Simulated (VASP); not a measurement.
Wanted: the native input for a VASP 6.6.1 run.

| Quantity | Value |
| --- | --- |
| Task | single point |
| Functional | PBEsol |
| Dispersion | D3(BJ) |
| Potentials or basis | VASP PAW PBE potentials, release 64 (Na_pv, La, Mn_pv, Mo_sv, O) |
| Cutoff | 520 eV |
| k mesh | 5 × 5 × 5 |
| Occupations | fermi-dirac, width 0.05 eV |
| Spin | collinear spin, ferromagnetic start |
| Starting moments | [0.0, 0.0, 4.0, 1.0, 0.0, 0.0, 0.0, 0.0, 0.0, 0.0] μB |
| Dipole correction | no |
| Further INCAR settings | ALGO = Normal; EDIFF = 1e-06; NBANDS = 56 |

The structure of NaLaMnMoO6 lies in POSCAR:

```
NaLaMnMoO6
1.0
   -2.6679896273      2.6679896273      3.8230830771
    2.6679896273     -2.6679896273      3.8230830771
    2.6679896273      2.6679896273     -3.8230830771
Na La Mn Mo O
1 1 1 1 6
Direct
    0.2500000000      0.7500000000      0.5000000000
    0.7500000000      0.2500000000      0.5000000000
    0.5000000000      0.5000000000      0.0000000000
    0.0000000000      0.0000000000      0.0000000000
    0.2155271428      0.2959646982      0.5074885672
    0.2919614244      0.7844728572      0.0804375553
    0.7884761309      0.7080385756      0.4925114328
    0.7040353018      0.2115238691      0.9195624447
    0.2537215443      0.2537215443      0.0000000000
    0.7462784557      0.7462784557      0.0000000000
```

One way to write it, as run:

INCAR

```
  PREC = Accurate
  ENCUT = 520
  EDIFF = 1E-6
  ISMEAR = -1
  SIGMA = 0.05
  LREAL = False
  LASPH = True
  NELM = 150
  ALGO = Normal
  ISIF = 2
  LWAVE = False
  LCHARG = True
  ISPIN = 2
  MAGMOM = 0 0 4 1 0 0 0 0 0 0
  LORBIT = 11
  LMAXMIX = 6
  GGA = PS
  IVDW = 12
  LELF = True
  LVHAR = True
  NBANDS = 56
```

KPOINTS

```
regular mesh
0
Gamma
  5 5 5
```

Potentials or basis: VASP PAW PBE potentials, release 64 (Na_pv, La, Mn_pv, Mo_sv, O).

Run with:

```bash
$ cat potpaw_PBE.64/Na_pv/POTCAR potpaw_PBE.64/La/POTCAR potpaw_PBE.64/Mn_pv/POTCAR potpaw_PBE.64/Mo_sv/POTCAR potpaw_PBE.64/O/POTCAR > POTCAR
$ mpirun -np 1 vasp_std > vasp.out
```

Results of the run:

The pressure is 0.3 GPa, the largest force is 0.047 eV/Å and the net moment is -1.25 μB per cell. The site moments are Na -0.00; La +0.02; Mn -1.88; Mo +0.65; O -0.01, -0.00 (each value once) μB. The valence electrons inside the program's atomic spheres are Na 6.03; La 8.53; Mn 11.91; Mo 12.52; O 5.04 and the dispersion energy per atom is -0.228 eV.

Caveat: the PAW data sets were made with another functional, which shifts forces and pressure a little; a cell with one magnetic atom can't hold antiferromagnetic order, which such compounds often take.

It took 16 min on 1 thread of Intel Xeon 8481C (shared host), peak memory 0.45 GiB.
